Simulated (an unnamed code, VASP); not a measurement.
# GaN in VASP and in the unnamed code

```xyz
2
Lattice="0.0000 2.2742 2.2742 2.2742 0.0000 2.2742 2.2742 2.2742 0.0000" Properties=species:S:1:pos:R:3 pbc="T T T"
Ga    0.0000    0.0000    0.0000
N     3.4114    3.4114    3.1864
```

Alike in both runs: task single point; functional PBE; k mesh 10 × 10 × 10; occupations gaussian, width 0.05 eV; no spin polarisation.

|  | VASP | unnamed code |
| --- | --- | --- |
| version | VASP 6.6.1 | unnamed code |
| potentials or method | VASP PAW PBE potentials, release 64 (Ga_d, N), cutoff 520 eV | scalar-relativistic, plane waves, PAW |
| valence electrons in the cell | 18 | 18 |

The unnamed code gave:

- gap on the k mesh at the Fermi level (eV): 1.27
- least direct gap on the mesh (eV): 1.27
- pressure (GPa): 4.5
- traceless stress, the component that is largest in VASP (GPa): -11.47
- rms of the force components (eV/Å): 1.394

Estimate VASP's values.

gap on the k mesh at the Fermi level (eV): 1.28; least direct gap on the mesh (eV): 1.28; pressure (GPa): 4.4; traceless stress, the component that is largest in VASP (GPa): -11.18; rms of the force components (eV/Å): 1.375.

Atom by atom the forces differ by 0.019 eV/Å (rms over components).

How long it took:

- unnamed code: 2.4 s of wall time on 2 threads of an Arm Neoverse V2, started by `dft run input.yaml --threads 2 --pin off --max-ram 5120MiB --backend cpu --events-out ev --progress --plain --runs-dir out`.

Each run was timed once on a host shared with other jobs, which can slow it. A run may also have computed things that aren't shown. The unnamed code was a development build. These times show the scale of the cost.
